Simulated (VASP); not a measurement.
# WC (Amm2) in VASP: a series of runs

WC is run at these levels: PBE; tasks: single point.

Everything below comes from runs of VASP 6.6.1. Logs are shortened: lines on timing, memory, paths and dates and some standing lists are left out, and cuts for length are marked.

### Step 1. The cell of the first run

Symmetry: Amm2, No. 38, orthorhombic system. Conventional cell: a = 2.847 Å, b = 2.805 Å, c = 5.061 Å, α = 90.00°, β = 90.00°, γ = 90.00°. W (site symmetry mm2) has 6 C at 2.17 to 2.21 Å and 8 W at 2.80 to 2.89 Å within 2.9 Å. Within 2.9 Å of C (site symmetry mm2) lie 6 W at 2.17 to 2.21 Å and 8 C at 2.80 to 2.89 Å.

### Step 2. Single point, PBE (strain -0.0400 x Voigt [1, 0, 0, 0, 0, 0])

INCAR

```
PREC = Accurate
ENCUT = 520
EDIFF = 1E-6
ISMEAR = 0
SIGMA = 0.15
LREAL = F
LASPH = T
NELM = 80
ALGO = Normal
ISIF = 2
LWAVE = F
LCHARG = T
GGA = PE
LELF = T
LVHAR = T
NBANDS = 16
```

KPOINTS

```
Automatic mesh
0
Gamma
  24 24 22
```

POSCAR

```
WC
1.0
    2.8049007849      0.0000000000      0.0000000000
   -1.4024503925      2.5303284738      0.0000000000
    0.0000000000      0.0000000000      2.8470758829
W C
1 1
Direct
    0.0000000000      0.0000000000      0.0000000000
    0.6666666667      0.3333333333      0.5000000000
```

Potentials or basis: VASP PAW PBE potentials, release 64 (W_sv, C).

Launch:

```console
$ cat potpaw_PBE.64/W_sv/POTCAR potpaw_PBE.64/C/POTCAR > POTCAR
$ mpirun -np 1 vasp_std > vasp.out
```

OUTCAR:

```text
PREC = Accurate
   ENCUT = 520
   EDIFF = 1E-6
   ISMEAR = 0
   LREAL = F
   LASPH = T
   NELM = 80
   ISIF = 2
   GGA = PE

 ion  position               nearest neighbor table
   1  0.000  0.000  0.000-   2 2.17   2 2.17   2 2.17   2 2.17   2 2.21   2 2.21
   2  0.667  0.333  0.500-   1 2.17   1 2.17   1 2.17   1 2.17   1 2.21   1 2.21

  LATTYP: Found a base centered orthorhombic cell.
 ALAT       =     2.8049007849
 B/A-ratio  =     1.8042195912
 C/A-ratio  =     1.0150362174

  Lattice vectors:

 A1 = (   1.4024503925,  -2.5303284738,   0.0000000000)
 A2 = (   1.4024503924,   2.5303284738,   0.0000000000)
 A3 = (   0.0000000000,   0.0000000000,   2.8470758829)

Analysis of symmetry for initial positions (statically):
=====================================================================
 Subroutine PRICEL returns:
 Original cell was already a primitive cell.

 Routine SETGRP: Setting up the symmetry group for a
 base centered orthorhombic supercell.

 Subroutine GETGRP returns: Found  4 space group operations
 (whereof  4 operations were pure point group operations)
 out of a pool of  8 trial point group operations.

The static configuration has the point symmetry C_2v.

Analysis of symmetry for dynamics (positions and initial velocities):
=====================================================================
 Subroutine PRICEL returns:
 Original cell was already a primitive cell.

 Routine SETGRP: Setting up the symmetry group for a
 base centered orthorhombic supercell.

 Subroutine GETGRP returns: Found  4 space group operations
 (whereof  4 operations were pure point group operations)
 out of a pool of  8 trial point group operations.

The dynamic configuration has the point symmetry C_2v.

 Subroutine INISYM returns: Found  4 space group operations
 (whereof  4 operations are pure point group operations),
 and found     1 'primitive' translations

----------------------------------------------------------------------------------------

                                     Primitive cell

  volume of cell :      20.2066

  direct lattice vectors                    reciprocal lattice vectors
     2.804900785  0.000000000  0.000000000     0.356518849  0.197602803  0.000000000
    -1.402450393  2.530328474  0.000000000     0.000000000  0.395205607  0.000000000
     0.000000000  0.000000000  2.847075883     0.000000000  0.000000000  0.351237565

  length of vectors
     2.804900785  2.892996593  2.847075883     0.407618152  0.395205607  0.351237565

  position of ions in fractional coordinates (direct lattice)
     0.000000000  0.000000000  0.000000000
     0.666666667  0.333333333  0.500000000

  ion indices of the primitive-cell ions
   primitive index   ion index
                 1           1
                 2           2

----------------------------------------------------------------------------------------

 KPOINTS: Automatic mesh

Automatic generation of k-mesh.
 Grid dimensions read from file:
 generate k-points for:   24   24   22

 Generating k-lattice:

  Cartesian coordinates                     Fractional coordinates (reciprocal lattice)
     0.014854952  0.008233450  0.000000000     0.041666667 -0.000000000  0.000000000
     0.000000000  0.016466900  0.000000000     0.000000000  0.041666667  0.000000000
     0.000000000  0.000000000  0.015965344     0.000000000  0.000000000  0.045454545

  Length of vectors
     0.016984090  0.016466900  0.015965344

  Shift w.r.t. Gamma in fractional coordinates (k-lattice)
     0.000000000  0.000000000  0.000000000

 Subroutine IBZKPT returns following result:
 ===========================================

 Found   1884 irreducible k-points:

 Following reciprocal coordinates:
            Coordinates               Weight
  0.000000  0.000000  0.000000      1.000000
  0.041667  0.000000  0.000000      4.000000
  0.083333  0.000000  0.000000      4.000000
  0.125000  0.000000  0.000000      4.000000
  0.166667  0.000000  0.000000      4.000000
  0.208333  0.000000  0.000000      4.000000
[... 16 lines left out ...]
  0.375000  0.041667  0.000000      4.000000
  0.416667  0.041667  0.000000      4.000000
 [... further k-points ...]
   k-points           NKPTS =   1884   k-points in BZ     NKDIM =   1884   number of bands    NBANDS=     16
   number of dos      NEDOS =    301   number of ions     NIONS =      2
   total plane-waves  NPLWV =  13824
   dimension x,y,z NGX =    24 NGY =   24 NGZ =   24
   dimension x,y,z NGXF=    48 NGYF=   48 NGZF=   48
   ions per type =               1   1
   NGX,Y,Z   is equivalent  to a cutoff of  14.22, 13.79, 14.01 a.u.
   NGXF,Y,Z  is equivalent  to a cutoff of  28.45, 27.58, 28.03 a.u.
 SYSTEM =  unknown system
   PREC   = accura    normal or accurate (medium, high low for compatibility)
   ISTART =      0    job   : 0-new  1-cont  2-samecut
   ICHARG =      2    charge: 1-file 2-atom 10-const
   ISPIN  =      1    spin polarized calculation?
   LNONCOLLINEAR =      F non collinear calculations
   LSORBIT =      F    spin-orbit coupling
   LASPH  =      T    aspherical Exc in radial PAW
   ENCUT  =  520.0 eV  38.22 Ry    6.18 a.u.   5.22  5.38  5.29*2*pi/ulx,y,z
   NELM   =     80;   NELMIN=  2; NELMDL= -5     # of ELM steps
   EDIFF  = 0.1E-05   stopping-criterion for ELM
   LREAL  =      F    real-space projection
[... 7 lines left out ...]
   TEBEG  =    0.0;   TEEND  =   0.0 temperature during run
   PSTRESS=    0.0 pullay stress
   NELECT =      18.0000    total number of electrons
   NUPDOWN=      -1.0000    fix difference up-down
   EMIN   =  10.00;   EMAX   =-10.00  energy-range for DOS
   EFERMI =   0.00;   METHOD = LEGACY
   ISMEAR =     0;   SIGMA  =   0.15  broadening in eV -4-tet -1-fermi 0-gaus
   EFERMI_NEDOS =   21; number of points for ismear=-14 and -15
   IALGO  =     38    algorithm
   IMIX   =      4    mixing-type and parameters
     AMIX     =   0.40;   BMIX     =  1.00
     AMIX_MAG =   1.60;   BMIX_MAG =  1.00
  volume/ion in A,a.u.               =      10.10        68.18
  Fermi-wavevector in a.u.,A,eV,Ry     =   1.575196  2.976688 33.759340  2.481241
  Thomas-Fermi vector in A             =   2.676216
   LORBIT       =      0    0 simple, 1 ext, 2 COOP (PROOUT), +10 PAW based schemes
   GGA     = PE    functional components
   LHFCALC =     F    Hartree Fock is set to
   AEXX    =    0.0000 exact exchange contribution
   IVDW    =     0    specifies the selected vdW correction
   LEPSILON=     F    determine dielectric tensor
   LRPA    =     F    only Hartree local field effects (RPA)
 non-spin polarized calculation
 Gauss-broadening in eV      SIGMA  =   0.15
  energy-cutoff  :      520.00
  volume of cell :       20.21
 maximum number of plane-waves:       561
 NGX is ok and might be reduce to    24

 number of electron      18.0000000 magnetization

 Free energy of the ion-electron system (eV)
  ---------------------------------------------------
  ext. energy  EPLUGINS =         0.00000000
  ---------------------------------------------------
  free energy    TOTEN  =       -22.36086817 eV

  energy without entropy =      -22.35787916  energy(sigma->0) =      -22.35937366

 E-fermi :  11.4820     XC(G=0): -13.9526

 val. band max:       11.4755287154   @ k =   0.4167   0.0833   0.4545
 cond. band min:      11.4834643215   @ k =   0.3750   0.2917   0.0455
 fundamental gap:      0.0079356061
 Fermi energy:        11.4820278152

 k-point     1 :       0.0000    0.0000    0.0000
  band No.  band energies     occupation
      1     -62.4875      2.00000
      2     -26.5096      2.00000
      3     -26.3747      2.00000
      4     -26.2771      2.00000
      5      -3.1837      2.00000
      6       6.9476      2.00000
[... 8 lines left out ...]
     15      25.9729      0.00000
     16      28.2051      0.00000

 k-point     2 :       0.0417    0.0000    0.0000
  band No.  band energies     occupation
      1     -62.4862      2.00000
      2     -26.5072      2.00000
      3     -26.3812      2.00000
      4     -26.2926      2.00000
      5      -3.1343      2.00000
      6       6.9750      2.00000
[... 8 lines left out ...]
     15      25.8626      0.00000
     16      28.3348      0.00000

 k-point     3 :       0.0833    0.0000    0.0000
  band No.  band energies     occupation
      1     -62.4823      2.00000
      2     -26.5002      2.00000
      3     -26.4053      2.00000
      4     -26.3330      2.00000
      5      -2.9882      2.00000
      6       7.0351      2.00000
[... 8 lines left out ...]
     15      25.6277      0.00000
     16      28.6791      0.00000

 k-point     4 :       0.1250    0.0000    0.0000
  band No.  band energies     occupation
      1     -62.4762      2.00000
      2     -26.4891      2.00000
      3     -26.4643      2.00000
      4     -26.3757      2.00000
      5      -2.7523      2.00000
      6       7.0213      2.00000
[... 8 lines left out ...]
     15      25.4149      0.00000
     16      29.1892      0.00000
[... 324 lines left out ...]
 k-point    22 :       0.3333    0.0417    0.0000
  band No.  band energies     occupation
      1     -62.4257      2.00000
      2     -27.0898      2.00000
      3     -26.5534      2.00000
      4     -26.3965      2.00000
      5      -0.4965      2.00000
      6       4.9869      2.00000
[... 8 lines left out ...]
     15      26.8870      0.00000
     16      28.7563      0.00000

 k-point    23 :       0.3750    0.0417    0.0000
  band No.  band energies     occupation
      1     -62.4184      2.00000
      2     -27.1772      2.00000
      3     -26.5752      2.00000
      4     -26.3832      2.00000
      5      -0.1019      2.00000
      6       4.7139      2.00000
[... 8 lines left out ...]
     15      26.0998      0.00000
     16      29.3152      0.00000

 k-point    24 :       0.4167    0.0417    0.0000
  band No.  band energies     occupation
      1     -62.4131      2.00000
      2     -27.2399      2.00000
      3     -26.5899      2.00000
      4     -26.3736      2.00000
      5       0.2036      2.00000
      6       4.5146      2.00000
[... 8 lines left out ...]
     15      25.2786      0.00000
     16      29.9494      0.00000

 [... further k-points ...]

------------------------ aborting loop because EDIFF is reached ----------------------------------------

  FORCE on cell =-STRESS in cart. coord.  units (eV):
  Direction    XX          YY          ZZ          XY          YZ          ZX
  --------------------------------------------------------------------------------------
  -------------------------------------------------------------------------------------
  Total        4.3574117      1.3393904      1.1399727     -0.0000000      0.0000000      0.0000000
  in kB      345.4981547    106.1999534     90.3881689     -0.0000000      0.0000000      0.0000000
  external PRESSURE =     180.6954257 kB  Pullay stress =       0.0000000 kB

 VOLUME and BASIS-vectors are now :
 -----------------------------------------------------------------------------
  energy-cutoff  :      520.00
  volume of cell :       20.21
      direct lattice vectors                 reciprocal lattice vectors
     2.804900785  0.000000000  0.000000000     0.356518849  0.197602803  0.000000000
    -1.402450393  2.530328474  0.000000000     0.000000000  0.395205607  0.000000000
     0.000000000  0.000000000  2.847075883     0.000000000  0.000000000  0.351237565

 POSITION                                       TOTAL-FORCE (eV/Angst)
 -----------------------------------------------------------------------------------
      0.00000      0.00000      0.00000         0.000000     -0.239315      0.000000
      1.40245      0.84344      1.42354        -0.000000      0.239315      0.000000
 -----------------------------------------------------------------------------------
    total drift:                               -0.000000     -0.000039      0.000000

  FREE ENERGIE OF THE ION-ELECTRON SYSTEM (eV)
  ---------------------------------------------------
  free  energy   TOTEN  =       -22.3608681654 eV

  energy  without entropy=      -22.3578791554  energy(sigma->0) =      -22.35937366
```

Run time: 3.5 min. Hardware: 1 thread of Intel Xeon Platinum 8488C (Sapphire Rapids), shared host; peak memory 0.66 GiB.

What came out:

- Free energy: -22.3609 eV
- Pressure: 18.1 GPa
- Largest force: 0.239 eV/Å
- Band gap on the k mesh: zero (bands 9 and 10 overlap by 1.16 eV)

Forces on the atoms (eV/Å):
```
W    0.000 -0.239  0.000
C    0.000  0.239  0.000
```

Stress tensor (GPa, compression positive):
```
34.55  0.00  0.00
 0.00 10.62  0.00
 0.00  0.00  9.04
```

Caveat: the cell differs from its parent crystal (strain -0.0400 x Voigt [1, 0, 0, 0, 0, 0]); the stress differs along the axes, from 9 to 35 GPa; spin-orbit coupling is left out, which moves the levels of the heavy elements.

### Step 3. Single point, PBE (strain -0.0200 x Voigt [1, 0, 0, 0, 0, 0])

INCAR

```
  PREC = Accurate
  ENCUT = 520
  EDIFF = 1E-6
  ISMEAR = 0
  SIGMA = 0.15
  LREAL = False
  LASPH = True
  NELM = 80
  ALGO = Normal
  ISIF = 2
  LWAVE = False
  LCHARG = True
  GGA = PE
  LELF = True
  LVHAR = True
  NBANDS = 16
```

KPOINTS

```
regular mesh
0
Gamma
  24 24 22
```

POSCAR

```
WC
1.0
    2.8633362180      0.0000000000      0.0000000000
   -1.4316681090      2.5303284738      0.0000000000
    0.0000000000      0.0000000000      2.8470758829
W C
1 1
Direct
    0.0000000000      0.0000000000      0.0000000000
    0.6666666667      0.3333333333      0.5000000000
```

Potentials or basis: VASP PAW PBE potentials, release 64 (W_sv, C).

Launch:

```console
$ cat potpaw_PBE.64/W_sv/POTCAR potpaw_PBE.64/C/POTCAR > POTCAR
$ mpirun -np 1 vasp_std > vasp.out
```

Run time: 3.6 min. Hardware: 1 thread of Intel Xeon Platinum 8488C (Sapphire Rapids), shared host; peak memory 0.67 GiB.

Results (log left out):

| Item | Value |
| --- | --- |
| Free energy | -22.4277 eV |
| Pressure | 9.0 GPa |
| Largest force | 0.110 eV/Å |
| Band gap on the k mesh | zero (bands 9 and 10 overlap by 1.24 eV) |

Forces in eV/Å, atoms in the order of the input:
```
W    0.000 -0.110  0.000
C    0.000  0.110  0.000
```

Stress tensor (GPa, compression positive):
```
16.56  0.00  0.00
 0.00  5.66  0.00
 0.00  0.00  4.82
```

Levels at points of the mesh, in eV from the Fermi level:
```
           k point  band 7  band 8  band 9  band 10  band 11  band 12
(0.00, 0.00, 0.00)   -3.46   -3.12    0.00     3.21     3.29     5.52
(0.50, 0.00, 0.00)   -3.74   -3.57   -0.48     2.27     4.56     5.11
(0.00, 0.50, 0.00)   -3.73   -3.65   -0.29     2.44     4.61     5.00
(0.00, 0.00, 0.50)   -2.00   -1.89   -0.80    -0.40     3.54     4.46
(0.50, 0.00, 0.50)   -4.38   -4.21    0.35     4.53     5.34     6.65
(0.00, 0.50, 0.50)   -4.23   -4.11    0.13     4.46     5.25     6.76
```

Caveat: the cell differs from its parent crystal (strain -0.0200 x Voigt [1, 0, 0, 0, 0, 0]); the stress differs along the axes, from 5 to 17 GPa; spin-orbit coupling is left out, which moves the levels of the heavy elements.

### Step 4. Single point, PBE (strain +0.0100 x Voigt [1, 0, 0, 0, 0, 0])

INCAR

```
ALGO = Normal ; EDIFF = 1E-7
ENCUT = 520 ; GGA = PE
ISIF = 2 ; ISMEAR = 0
LASPH = True ; LCHARG = False
LREAL = False ; LWAVE = False
NBANDS = 16 ; NELM = 60
PREC = Accurate ; SIGMA = 0.15
```

KPOINTS

```
k-points
0
Gamma
  24 24 22
```

POSCAR

```
WC
1.0
    2.9509893675      0.0000000000      0.0000000000
   -1.4754946837      2.5303284738      0.0000000000
    0.0000000000      0.0000000000      2.8470758829
W C
1 1
Direct
    0.0000000000      0.0000000000      0.0000000000
    0.6666666667      0.3333333333      0.5000000000
```

Launch:

```console
$ cat potpaw_PBE.64/W_sv/POTCAR potpaw_PBE.64/C/POTCAR > POTCAR
$ mpirun -np 1 vasp_std > vasp.out
```

Run time: 4.2 min. Hardware: 1 thread of Intel Xeon Platinum 8488C (Sapphire Rapids), shared host; peak memory 0.7 GiB.

Results (log left out):

- Free energy: -22.4476 eV
- Pressure: -2.5 GPa
- Largest force: 0.047 eV/Å
- Band gap on the k mesh: zero (bands 9 and 10 overlap by 1.27 eV)

Forces in eV/Å, atoms in the order of the input:
```
W    0.000  0.047  0.000
C    0.000 -0.047  0.000
```

Stress tensor (GPa, compression positive):
```
-5.83  0.00  0.00
 0.00 -1.05  0.00
 0.00  0.00 -0.59
```

Levels at points of the mesh, in eV from the Fermi level:
```csv
k point,band 5,band 6,band 7,band 8,band 9,band 10,band 11,band 12,band 13,band 14
"(0.00, 0.00, 0.00)",-14.27,-4.17,-3.36,-3.20,0.14,3.11,3.15,5.47,5.56,6.16
"(0.50, 0.00, 0.00)",-11.04,-6.94,-3.47,-3.44,-0.47,2.32,4.32,4.67,6.75,9.52
"(0.00, 0.50, 0.00)",-11.00,-6.92,-3.45,-3.44,-0.56,2.24,4.35,4.66,6.73,9.54
"(0.00, 0.00, 0.50)",-10.35,-8.49,-2.04,-1.99,-0.65,-0.46,3.68,4.36,4.48,9.82
"(0.50, 0.00, 0.50)",-11.15,-6.31,-4.21,-4.12,0.22,4.22,5.15,6.43,8.92,9.78
"(0.00, 0.50, 0.50)",-11.13,-6.31,-4.32,-4.12,0.32,4.27,5.18,6.38,8.94,9.91
```

Caveat: the cell differs from its parent crystal (strain +0.0100 x Voigt [1, 0, 0, 0, 0, 0]); the stress differs along the axes, from -6 to -1 GPa; spin-orbit coupling is left out, which moves the levels of the heavy elements.

### Step 5. Summary

```tsv
cell	gap on the mesh (eV)	pressure (GPa)	largest force (eV/Å)
a = 2.805, b = 2.893, c = 2.847 Å, angles 90.0, 90.0, 119.0°, 2 atoms	none	18.1	0.24
a = 2.863, b = 2.907, c = 2.847 Å, angles 90.0, 90.0, 119.5°, 2 atoms	none	9.0	0.11
a = 2.951, b = 2.929, c = 2.847 Å, angles 90.0, 90.0, 120.2°, 2 atoms	none	-2.5	0.05
```

Alike in all rows: task single point; level PBE; potentials or basis VASP PAW PBE potentials, release 64 (W_sv, C); no spin polarisation; k mesh 24 × 24 × 22; cutoff (eV) 520; smearing gaussian 0.15 eV.

Caveats: spin-orbit coupling is left out, which moves the levels of the heavy elements; the stress differs along the axes, from 9 to 35 GPa (at least some runs); the stress differs along the axes, from 5 to 17 GPa (at least some runs); the stress differs along the axes, from -6 to -1 GPa (at least some runs).

Total energies depend on the potentials used, so only differences within one code and one set of settings carry meaning.
